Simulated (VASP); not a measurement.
Runs of VASP 6.6.1 on Os. The structure is that of space group P6_3/mmc (No. 194), or close to it. The cells are those of the table. 

```tsv
cell	k mesh	gap on the mesh (eV)	pressure (GPa)
a = 2.763, b = 2.763, c = 4.353 Å, angles 90.0, 90.0, 120.0°, 2 atoms	21 × 21 × 12	none	-0.3
a = 2.687, b = 2.687, c = 4.234 Å, angles 90.0, 90.0, 120.0°, 2 atoms	21 × 21 × 12	none	39.9
a = 2.763, b = 2.763, c = 4.353 Å, angles 90.0, 90.0, 120.0°, 2 atoms	13 × 13 × 7	none	(a)
a = 2.725, b = 2.725, c = 4.294 Å, angles 90.0, 90.0, 120.0°, 2 atoms	21 × 21 × 12	none	17.4
```

Alike in all rows: task single point; level revPBE; potentials or basis VASP PAW PBE potentials, release 64 (Os); no spin polarisation; cutoff (eV) 520; smearing fermi-dirac 0.1 eV.

Question: Fill in the values left out.

Answer: (a) -0.4.

Caveats: the PAW data sets were made with another functional, which shifts forces and pressure a little; spin-orbit coupling is left out, which moves the levels of the heavy elements; the cell stands under pressure (at least some runs).

A k mesh can miss the band edges, and the runs leave out spin-orbit coupling on Os.

A gap of «none» marks levels without a gap at the run's occupations.

Run times: 4 timed runs behind this (revPBE single point; inputs of 2 atoms) needed 14 to 45 s of wall time each, on one MPI rank of Intel Xeon 6975P-C (Granite Rapids). Launch command: `mpirun -np 1 vasp_std > vasp.out`. The hosts were shared, so the times are rough.
